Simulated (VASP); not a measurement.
# MgS (Imm2) in VASP: notebook

The runs below take MgS through single point, with PBEsol.

Program: VASP 6.6.1. These are calculated values, not measurements. Logs are shortened: lines on timing, memory, paths and dates and some standing lists are left out, and cuts for length are marked.

## 1. The cell of the first run

It takes space group Imm2 (No. 44, orthorhombic). The conventional cell has a = 3.932 Å, b = 4.048 Å, c = 5.561 Å, α = 90.00°, β = 90.00°, γ = 90.00°. Mg (site symmetry mm2) has 4 S at 2.41 to 2.46 Å within 3.2 Å. Within 3.2 Å of S (site symmetry mm2) lie 4 Mg at 2.41 to 2.46 Å.

## 2. Single point, PBEsol

INCAR

```
  ALGO = Normal
  EDIFF = 1E-6
  ENCUT = 600
  GGA = PS
  GGA_COMPAT = False
  ISIF = 2
  ISMEAR = 0
  LASPH = True
  LCHARG = False
  LREAL = False
  LWAVE = False
  NBANDS = 16
  NELM = 120
  PREC = Accurate
  SIGMA = 0.1
```

KPOINTS

```
k-points
0
Gamma
  4 4 4
```

POSCAR

```
MgS
1.0
    3.9320606333      0.0000000000      0.0000000000
    0.0000000000      5.5607734658      0.0000000000
    0.0000000000      0.0000000000      4.0483499851
Mg S
2 2
Direct
    0.0000000000      0.0000000000      0.0000000000
    0.5000000000      0.5000000000      0.4999970000
    0.5000000000      0.2500000000      0.0000000000
    0.0000000000      0.7500000000      0.4999970000
```

Potentials or basis: VASP PAW PBE potentials, release 64 (Mg, S).

Launch:

```sh
$ cat potpaw_PBE.64/Mg/POTCAR potpaw_PBE.64/S/POTCAR > POTCAR
$ mpirun -np 1 vasp_std > vasp.out
```

OUTCAR:

```text
EDIFF = 1E-6
   ENCUT = 600
   GGA = PS
   ISIF = 2
   ISMEAR = 0
   LASPH = True
   LREAL = False
   NELM = 120
   PREC = Accurate

 ion  position               nearest neighbor table
   1  0.000  0.000  0.000-   3 2.41   3 2.41   4 2.46   4 2.46
   2  0.500  0.500  0.500-   4 2.41   4 2.41   3 2.46   3 2.46
   3  0.500  0.250  0.000-   1 2.41   1 2.41   2 2.46   2 2.46
   4  0.000  0.750  0.500-   2 2.41   2 2.41   1 2.46   1 2.46

  LATTYP: Found a simple orthorhombic cell.
 ALAT       =     3.9320606333
 B/A-ratio  =     1.0295746588
 C/A-ratio  =     1.4142135599

  Lattice vectors:

 A1 = (  -3.9320606333,   0.0000000000,   0.0000000000)
 A2 = (   0.0000000000,   0.0000000000,   4.0483499851)
 A3 = (   0.0000000000,   5.5607734658,   0.0000000000)

Analysis of symmetry for initial positions (statically):
=====================================================================
 Subroutine PRICEL returns following result:

  LATTYP: Found a body centered orthorhombic cell.
 ALAT       =     3.9320606334
 B/A-ratio  =     1.0295746588
 C/A-ratio  =     1.4142135598

  Lattice vectors:

 A1 = (   1.9660303167,   2.7803867329,   2.0241628475)
 A2 = (  -1.9660303167,   2.7803867329,  -2.0241628475)
 A3 = (  -1.9660303167,  -2.7803867329,   2.0241871376)

   2 primitive cells build up your supercell.

 Routine SETGRP: Setting up the symmetry group for a
 simple orthorhombic supercell.

 Subroutine GETGRP returns: Found  4 space group operations
 (whereof  4 operations were pure point group operations)
 out of a pool of  8 trial point group operations.

The static configuration has the point symmetry C_2v.

Analysis of symmetry for dynamics (positions and initial velocities):
=====================================================================
 Subroutine PRICEL returns following result:

  LATTYP: Found a body centered orthorhombic cell.
 ALAT       =     3.9320606334
 B/A-ratio  =     1.0295746588
 C/A-ratio  =     1.4142135598

  Lattice vectors:

 A1 = (   1.9660303167,   2.7803867329,   2.0241628475)
 A2 = (  -1.9660303167,   2.7803867329,  -2.0241628475)
 A3 = (  -1.9660303167,  -2.7803867329,   2.0241871376)

   2 primitive cells build up your supercell.

 Routine SETGRP: Setting up the symmetry group for a
 simple orthorhombic supercell.

 Subroutine GETGRP returns: Found  4 space group operations
 (whereof  4 operations were pure point group operations)
 out of a pool of  8 trial point group operations.

The dynamic configuration has the point symmetry C_2v.

 Subroutine INISYM returns: Found  4 space group operations
 (whereof  4 operations are pure point group operations),
 and found     2 'primitive' translations

----------------------------------------------------------------------------------------

                                     Primitive cell

  volume of cell :      44.2592

  direct lattice vectors                    reciprocal lattice vectors
     1.966030317  2.780386733  2.024162848     0.000001526  0.179831098  0.247014217
    -1.966030317  2.780386733 -2.024162848    -0.254319578  0.179831098  0.000000000
    -1.966030317 -2.780386733  2.024187138    -0.254318052  0.000000000  0.247014217

  length of vectors
     3.961446809  3.961446809  3.961459221     0.305540909  0.311476599  0.354533066

  position of ions in fractional coordinates (direct lattice)
     0.000000000  0.000000000  0.000000000
     0.249997000  0.750000000  0.499997000

  ion indices of the primitive-cell ions
   primitive index   ion index
                 1           1
                 2           4

----------------------------------------------------------------------------------------

 KPOINTS: k-points

Automatic generation of k-mesh.
 Grid dimensions read from file:
 generate k-points for:    4    4    4

 Generating k-lattice:

  Cartesian coordinates                     Fractional coordinates (reciprocal lattice)
     0.063579894  0.000000000  0.000000000     0.250000000  0.000000000  0.000000000
     0.000000000  0.044957775  0.000000000     0.000000000  0.250000000  0.000000000
     0.000000000  0.000000000  0.061753554     0.000000000  0.000000000  0.250000000

  Length of vectors
     0.063579894  0.044957775  0.061753554

  Shift w.r.t. Gamma in fractional coordinates (k-lattice)
     0.000000000  0.000000000  0.000000000

 Subroutine IBZKPT returns following result:
 ===========================================

 Found     27 irreducible k-points:

 Following reciprocal coordinates:
            Coordinates               Weight
  0.000000  0.000000  0.000000      1.000000
  0.250000  0.000000  0.000000      2.000000
  0.500000  0.000000  0.000000      1.000000
  0.000000  0.250000  0.000000      2.000000
  0.250000  0.250000  0.000000      4.000000
  0.500000  0.250000  0.000000      2.000000
[... 16 lines left out ...]
  0.250000  0.250000  0.500000      4.000000
  0.500000  0.250000  0.500000      2.000000
 [... further k-points ...]
   k-points           NKPTS =     27   k-points in BZ     NKDIM =     27   number of bands    NBANDS=     16
   number of dos      NEDOS =    301   number of ions     NIONS =      4
   total plane-waves  NPLWV =  49152
   dimension x,y,z NGX =    32 NGY =   48 NGZ =   32
   dimension x,y,z NGXF=    64 NGYF=   96 NGZF=   64
   ions per type =               2   2
   NGX,Y,Z   is equivalent  to a cutoff of  13.53, 14.35, 13.14 a.u.
   NGXF,Y,Z  is equivalent  to a cutoff of  27.06, 28.70, 26.28 a.u.
 SYSTEM =  unknown system
   PREC   = accura    normal or accurate (medium, high low for compatibility)
   ISTART =      0    job   : 0-new  1-cont  2-samecut
   ICHARG =      2    charge: 1-file 2-atom 10-const
   ISPIN  =      1    spin polarized calculation?
   LNONCOLLINEAR =      F non collinear calculations
   LSORBIT =      F    spin-orbit coupling
   LASPH  =      T    aspherical Exc in radial PAW
   ENCUT  =  600.0 eV  44.10 Ry    6.64 a.u.   7.85 11.11  8.09*2*pi/ulx,y,z
   NELM   =    120;   NELMIN=  2; NELMDL= -5     # of ELM steps
   EDIFF  = 0.1E-05   stopping-criterion for ELM
   LREAL  =      F    real-space projection
   EDIFFG = 0.1E-04   stopping-criterion for IOM
   NSW    =      0    number of steps for IOM
   IBRION =     -1    ionic relax: 0-MD 1-quasi-New 2-CG
   NFREE  =      0    steps in history (QN), initial steepest desc. (CG)
   ISIF   =      2    stress and relaxation
   ISYM   =      2    0-nonsym 1-usesym 2-fastsym
   POTIM  = 0.5000    time-step for ionic-motion
   TEBEG  =    0.0;   TEEND  =   0.0 temperature during run
   PSTRESS=    0.0 pullay stress
   NELECT =      16.0000    total number of electrons
   NUPDOWN=      -1.0000    fix difference up-down
   EMIN   =  10.00;   EMAX   =-10.00  energy-range for DOS
   EFERMI =   0.00;   METHOD = LEGACY
   ISMEAR =     0;   SIGMA  =   0.10  broadening in eV -4-tet -1-fermi 0-gaus
   EFERMI_NEDOS =   21; number of points for ismear=-14 and -15
   IALGO  =     38    algorithm
   IMIX   =      4    mixing-type and parameters
     AMIX     =   0.40;   BMIX     =  1.00
     AMIX_MAG =   1.60;   BMIX_MAG =  1.00
  volume/ion in A,a.u.               =      22.13       149.34
  Fermi-wavevector in a.u.,A,eV,Ry     =   0.925629  1.749185 11.657325  0.856789
  Thomas-Fermi vector in A             =   2.051504
   LORBIT       =      0    0 simple, 1 ext, 2 COOP (PROOUT), +10 PAW based schemes
   GGA     = PS    functional components
   LHFCALC =     F    Hartree Fock is set to
   AEXX    =    0.0000 exact exchange contribution
   IVDW    =     0    specifies the selected vdW correction
   LEPSILON=     F    determine dielectric tensor
   LRPA    =     F    only Hartree local field effects (RPA)
 non-spin polarized calculation
 Gauss-broadening in eV      SIGMA  =   0.10
  energy-cutoff  :      600.00
  volume of cell :       88.52
 maximum number of plane-waves:      2976
 NGX is ok and might be reduce to    32

 number of electron      16.0000002 magnetization

 Free energy of the ion-electron system (eV)
  ---------------------------------------------------
  ext. energy  EPLUGINS =         0.00000000
  ---------------------------------------------------
  free energy    TOTEN  =       -17.80630512 eV

  energy without entropy =      -17.80630512  energy(sigma->0) =      -17.80630512

 E-fermi :   1.6237     XC(G=0):  -8.6718

 val. band max:        1.1983120799   @ k =   0.0000   0.0000   0.0000
 cond. band min:       4.5708818128   @ k =   0.0000   0.0000   0.0000
 fundamental gap:      3.3725697329
 Fermi energy:         1.6237387519

 k-point     1 :       0.0000    0.0000    0.0000
  band No.  band energies     occupation
      1     -10.1906      2.00000
      2      -9.2059      2.00000
      3      -1.7156      2.00000
      4      -0.0596      2.00000
      5       0.1373      2.00000
      6       1.1082      2.00000
[... 8 lines left out ...]
     15      11.8799      0.00000
     16      12.1202      0.00000

 k-point     2 :       0.2500    0.0000    0.0000
  band No.  band energies     occupation
      1      -9.9450      2.00000
      2      -9.2125      2.00000
      3      -1.3637      2.00000
      4      -0.8019      2.00000
      5      -0.1842      2.00000
      6       0.1883      2.00000
[... 8 lines left out ...]
     15      10.3757      0.00000
     16      10.8763      0.00000

 k-point     3 :       0.5000    0.0000    0.0000
  band No.  band energies     occupation
      1      -9.4535      2.00000
      2      -9.4535      2.00000
      3      -1.3758      2.00000
      4      -1.3758      2.00000
      5      -0.2470      2.00000
      6      -0.2470      2.00000
[... 8 lines left out ...]
     15       9.6388      0.00000
     16       9.6388      0.00000

 k-point     4 :       0.0000    0.2500    0.0000
  band No.  band energies     occupation
      1     -10.0643      2.00000
      2      -9.3716      2.00000
      3      -1.4259      2.00000
      4       0.0826      2.00000
      5       0.2691      2.00000
      6       0.4665      2.00000
[... 8 lines left out ...]
     15      10.6554      0.00000
     16      11.2693      0.00000

 k-point     5 :       0.2500    0.2500    0.0000
  band No.  band energies     occupation
      1      -9.8440      2.00000
      2      -9.3259      2.00000
      3      -1.5612      2.00000
      4      -0.7509      2.00000
      5      -0.2006      2.00000
      6       0.3030      2.00000
[... 8 lines left out ...]
     15       9.8245      0.00000
     16      10.2840      0.00000

 k-point     6 :       0.5000    0.2500    0.0000
  band No.  band energies     occupation
      1      -9.4426      2.00000
      2      -9.4426      2.00000
      3      -1.8198      2.00000
      4      -1.8198      2.00000
      5       0.3639      2.00000
      6       0.3639      2.00000
[... 8 lines left out ...]
     15       9.9868      0.00000
     16       9.9868      0.00000
[... 267 lines left out ...]
 k-point    21 :       0.5000    0.0000    0.5000
  band No.  band energies     occupation
      1      -9.2281      2.00000
      2      -9.2281      2.00000
      3      -1.7851      2.00000
      4      -1.7851      2.00000
      5       0.1043      2.00000
      6       0.1043      2.00000
[... 8 lines left out ...]
     15      13.4350      0.00000
     16      13.4354      0.00000

 k-point    22 :       0.0000    0.2500    0.5000
  band No.  band energies     occupation
      1      -9.4945      2.00000
      2      -9.4945      2.00000
      3      -1.8214      2.00000
      4      -1.8213      2.00000
      5       0.3789      2.00000
      6       0.3790      2.00000
[... 8 lines left out ...]
     15       9.9443      0.00000
     16       9.9444      0.00000

 k-point    23 :       0.2500    0.2500    0.5000
  band No.  band energies     occupation
      1      -9.3639      2.00000
      2      -9.3638      2.00000
      3      -1.5827      2.00000
      4      -1.5827      2.00000
      5      -0.2407      2.00000
      6      -0.2406      2.00000
[... 8 lines left out ...]
     15      10.5320      0.00000
     16      10.5320      0.00000

 k-point    24 :       0.5000    0.2500    0.5000
  band No.  band energies     occupation
      1      -9.2226      2.00000
      2      -9.2226      2.00000
      3      -1.5931      2.00000
      4      -1.5931      2.00000
      5      -0.2440      2.00000
      6      -0.2440      2.00000
[... 8 lines left out ...]
     15      11.5075      0.00000
     16      11.5075      0.00000

 [... further k-points ...]

------------------------ aborting loop because EDIFF is reached ----------------------------------------

  FORCE on cell =-STRESS in cart. coord.  units (eV):
  Direction    XX          YY          ZZ          XY          YZ          ZX
  --------------------------------------------------------------------------------------
  -------------------------------------------------------------------------------------
  Total        1.5468551      0.6907951     -0.2675193      0.0000000      0.0000000      0.0000000
  in kB       27.9979836     12.5033497     -4.8420838      0.0000000      0.0000000      0.0000000
  external PRESSURE =      11.8864165 kB  Pullay stress =       0.0000000 kB

 VOLUME and BASIS-vectors are now :
 -----------------------------------------------------------------------------
  energy-cutoff  :      600.00
  volume of cell :       88.52
      direct lattice vectors                 reciprocal lattice vectors
     3.932060633  0.000000000  0.000000000     0.254319578  0.000000000  0.000000000
     0.000000000  5.560773466  0.000000000     0.000000000  0.179831098  0.000000000
     0.000000000  0.000000000  4.048349985     0.000000000  0.000000000  0.247014217

 POSITION                                       TOTAL-FORCE (eV/Angst)
 -----------------------------------------------------------------------------------
      0.00000      0.00000      0.00000         0.000000     -0.199918     -0.000000
      1.96603      2.78039      2.02416         0.000000     -0.199918     -0.000000
      1.96603      1.39019      0.00000         0.000000      0.199918     -0.000000
      0.00000      4.17058      2.02416        -0.000000      0.199918      0.000000
 -----------------------------------------------------------------------------------
    total drift:                                0.000000     -0.000369      0.006892

  FREE ENERGIE OF THE ION-ELECTRON SYSTEM (eV)
  ---------------------------------------------------
  free  energy   TOTEN  =       -17.8063051248 eV

  energy  without entropy=      -17.8063051248  energy(sigma->0) =      -17.80630512
```

Wall time 36 s (1 thread of Intel Xeon (Emerald Rapids), shared host); peak memory 0.23 GiB.

Results:

```
Free energy            : -17.8063 eV
Pressure               : 1.2 GPa
Largest force          : 0.200 eV/Å
Band gap on the k mesh : 3.37 eV
```

Forces on the atoms (eV/Å):
```
Mg   0.000 -0.200  0.000
Mg   0.000 -0.200  0.000
S    0.000  0.200  0.000
S    0.000  0.200  0.000
```

Caveat: the PAW data sets were made with another functional, which shifts forces and pressure a little.

## 3. Single point, PBEsol

This run uses another cell than the first one, of 22.19 Å³/atom.

INCAR

```
SYSTEM = MgS
PREC = Accurate
ENCUT = 600
EDIFF = 1E-6
ISMEAR = 0
SIGMA = 0.02
LREAL = .False.
LASPH = .True.
NELM = 120
ALGO = Normal
ISIF = 2
LWAVE = .False.
LCHARG = .False.
GGA = PS
NBANDS = 16
GGA_COMPAT = .False.
```

KPOINTS

```
regular mesh
0
Gamma
  6 4 6
  0 0 0
```

POSCAR

```
MgS
1.0
    3.9320606333      0.0000000000      0.0000000000
    0.0000000000      5.5607734658      0.0000000000
    0.0000000000      0.0000000000      4.0597022326
Mg S
2 2
Direct
    0.0000000000     -0.0033231499      0.0000000000
    0.5000000000      0.4966768501      0.5000000000
    0.5000000000      0.2533231499      0.0000000000
    0.0000000000      0.7533231499      0.5000000000
```

Potentials or basis: VASP PAW PBE potentials, release 64 (Mg, S).

Launch:

```sh
$ cat potpaw_PBE.64/Mg/POTCAR potpaw_PBE.64/S/POTCAR > POTCAR
$ mpirun -np 1 vasp_std > vasp.out
```

OUTCAR:

```text
SYSTEM = MgS
   PREC = Accurate
   ENCUT = 600
   EDIFF = 1E-6
   ISMEAR = 0
   LREAL = .False.
   LASPH = .True.
   NELM = 120
   ISIF = 2
   GGA = PS

 ion  position               nearest neighbor table
   1  0.000  0.997  0.000-   3 2.43   3 2.43   4 2.44   4 2.44
   2  0.500  0.497  0.500-   4 2.43   4 2.43   3 2.44   3 2.44
   3  0.500  0.253  0.000-   1 2.43   1 2.43   2 2.44   2 2.44
   4  0.000  0.753  0.500-   2 2.43   2 2.43   1 2.44   1 2.44

  LATTYP: Found a simple orthorhombic cell.
 ALAT       =     3.9320606333
 B/A-ratio  =     1.0324617576
 C/A-ratio  =     1.4142135599

  Lattice vectors:

 A1 = (  -3.9320606333,   0.0000000000,   0.0000000000)
 A2 = (   0.0000000000,   0.0000000000,   4.0597022326)
 A3 = (   0.0000000000,   5.5607734658,   0.0000000000)

Analysis of symmetry for initial positions (statically):
=====================================================================
 Subroutine PRICEL returns following result:

  LATTYP: Found a body centered orthorhombic cell.
 ALAT       =     3.9320606333
 B/A-ratio  =     1.0324617576
 C/A-ratio  =     1.4142135599

[... 193 lines left out ...]
 cond. band min:       4.5341266953   @ k =   0.0000   0.0000   0.0000
 fundamental gap:      3.3044487568
 Fermi energy:         1.3466014357

 k-point     1 :       0.0000    0.0000    0.0000
  band No.  band energies     occupation
      1     -10.2003      2.00000
      2      -9.2201      2.00000
      3      -1.7219      2.00000
      4      -0.1222      2.00000
      5       0.1621      2.00000
      6       1.0382      2.00000
[... 433 lines left out ...]
      3      -1.9245      2.00000
      4      -1.9245      2.00000
      5       0.1706      2.00000
      6       0.1706      2.00000
[... 8 lines left out ...]
     15      10.0976      0.00000
     16      10.0976      0.00000

 [... further k-points ...]

------------------------ aborting loop because EDIFF is reached ----------------------------------------

  FORCE on cell =-STRESS in cart. coord.  units (eV):
  Direction    XX          YY          ZZ          XY          YZ          ZX
  --------------------------------------------------------------------------------------
  -------------------------------------------------------------------------------------
  Total        0.9359484      0.5817411     -0.0237508      0.0000000      0.0000000      0.0000000
  in kB       16.8932381     10.5000345     -0.4286864      0.0000000      0.0000000      0.0000000
  external PRESSURE =       8.9881954 kB  Pullay stress =       0.0000000 kB

 VOLUME and BASIS-vectors are now :
 -----------------------------------------------------------------------------
  energy-cutoff  :      600.00
  volume of cell :       88.77
      direct lattice vectors                 reciprocal lattice vectors
     3.932060633  0.000000000  0.000000000     0.254319578  0.000000000  0.000000000
     0.000000000  5.560773466  0.000000000     0.000000000  0.179831098  0.000000000
     0.000000000  0.000000000  4.059702233     0.000000000  0.000000000  0.246323485

 POSITION                                       TOTAL-FORCE (eV/Angst)
 -----------------------------------------------------------------------------------
      0.00000      5.54229      0.00000         0.000000     -0.001184     -0.000000
      1.96603      2.76191      2.02985         0.000000     -0.001184     -0.000000
      1.96603      1.40867      0.00000        -0.000000      0.001184      0.000000
      0.00000      4.18906      2.02985         0.000000      0.001184      0.000000
 -----------------------------------------------------------------------------------
    total drift:                                0.000000     -0.000878     -0.000000

  FREE ENERGIE OF THE ION-ELECTRON SYSTEM (eV)
  ---------------------------------------------------
  free  energy   TOTEN  =       -17.8232728669 eV

  energy  without entropy=      -17.8232728669  energy(sigma->0) =      -17.82327287
```

Run time: 89 s. Hardware: 1 thread of Intel Xeon 8481C, shared host; peak memory 0.25 GiB.

What came out:

| Quantity | Value |
| --- | --- |
| Free energy | -17.8233 eV |
| Pressure | 0.9 GPa |
| Band gap on the k mesh | 3.30 eV |

Caveat: the PAW data sets were made with another functional, which shifts forces and pressure a little. A k mesh can miss the band edges.
